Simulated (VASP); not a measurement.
A run of VASP 6.6.1:

Contents of INCAR:

```
PREC     = Accurate       # precision mode
ENCUT    = 600            # plane-wave cutoff, eV
EDIFF    = 1E-6           # SCF threshold, eV
ISMEAR   = 0              # smearing method
SIGMA    = 0.1            # smearing width, eV
LREAL    = F              # projectors in reciprocal space
LASPH    = T              # aspherical terms in the spheres
NELM     = 100            # most SCF steps
ALGO     = Fast           # electronic algorithm
ISIF     = 3              # what is computed and relaxed
LWAVE    = F              # write WAVECAR
LCHARG   = F              # write CHGCAR
GGA      = PS             # functional
IBRION   = 2              # ionic algorithm
NSW      = 100            # ionic steps
EDIFFG   = -0.01          # ionic threshold
```

KPOINTS

```
Automatic mesh
0
Gamma
  21 21 6
```

File POSCAR:

```
W
1.0
    2.7602479188      0.0000000000      0.0000000000
   -1.3801239594      2.3904448184      0.0000000000
    0.0000000000      0.0000000000      9.7305738971
W
4
Direct
    0.0000000000      0.0000000000      0.0000000000
    0.0000000000      0.0000000000      0.5000000000
    0.3333333333      0.6666666667      0.7500000000
    0.6666666667      0.3333333333      0.2500000000
```

Potentials or basis: VASP PAW PBE potentials, release 64 (W_sv).

Run with:

```sh
$ cat potpaw_PBE.64/W_sv/POTCAR > POTCAR
$ mpirun -np 1 vasp_std > vasp.out
```

Hardware: 1 thread of Intel Xeon 8259CL (shared host).

Problem. Estimate the wall time of this run.

Solution. It took 37 min on 1 thread of Intel Xeon 8259CL (shared host), peak memory 0.49 GiB. Counts: scf iterations 45, k points 192, ion steps 5.
